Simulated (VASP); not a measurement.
Set up this calculation in VASP 6.6.1, as the native input.

```yaml
Task: single point
Functional: PBE
Potentials_or_basis: VASP PAW PBE potentials, release 64 (Eu, Te)
Cutoff: 690 eV
k_mesh: 5 × 5 × 5
Occupations: fermi-dirac, width 0.05 eV
Spin: collinear spin, ferromagnetic start
Starting_moments: "[8.5, 8.5, 8.5, 0.0] μB"
Dipole_correction: no
Second_try: not_converged
Further_INCAR_settings: ALGO = All; EDIFF = 1e-06; NBANDS = 40
```

The structure of Eu3Te lies in POSCAR:

```
Eu3Te
1.0
    5.1558590000      0.0000000000      0.0000000000
    0.0000000000      5.1558590000      0.0000000000
    0.0000000000      0.0000000000      5.1558590000
Eu Te
3 1
Direct
    0.5000000000      0.5000000000      0.0000000000
    0.5000000000      0.0000000000      0.5000000000
    0.0000000000      0.5000000000      0.5000000000
    0.0000000000      0.0000000000      0.0000000000
```

These files were run (other wordings do the same):

INCAR

```
SYSTEM = Eu3Te
PREC = Accurate
ENCUT = 690
EDIFF = 1E-6
ISMEAR = -1
SIGMA = 0.05
LREAL = .FALSE.
LASPH = .TRUE.
NELM = 300
ALGO = All
ISIF = 2
LWAVE = .FALSE.
LCHARG = .FALSE.
ISPIN = 2
MAGMOM = 8.5 8.5 8.5 0
LORBIT = 11
LMAXMIX = 6
GGA = PE
NBANDS = 40
GGA_COMPAT = .FALSE.
ISEARCH = 1
KPAR = 4
```

KPOINTS

```
regular mesh
0
G
  5 5 5
  0 0 0
```

Potentials or basis: VASP PAW PBE potentials, release 64 (Eu, Te).

Launch:

```console
$ cat potpaw_PBE.64/Eu/POTCAR potpaw_PBE.64/Te/POTCAR > POTCAR
$ mpirun -np 4 vasp_std > vasp.out
```

It gave:

```json
{
  "Pressure": "-1.0 GPa",
  "Net moment": "22.53 μB per cell",
  "Site moments": "Eu +6.77; Te -0.08 μB",
  "Valence electrons inside the program's atomic spheres": "Eu 14.80; Te 3.35"
}
```

Run time: 26 min on 4 MPI ranks on Intel(R) Xeon(R) Platinum 8375C CPU @ 2.90GHz (Ice Lake) (shared host), peak memory 0.6 GiB a rank.
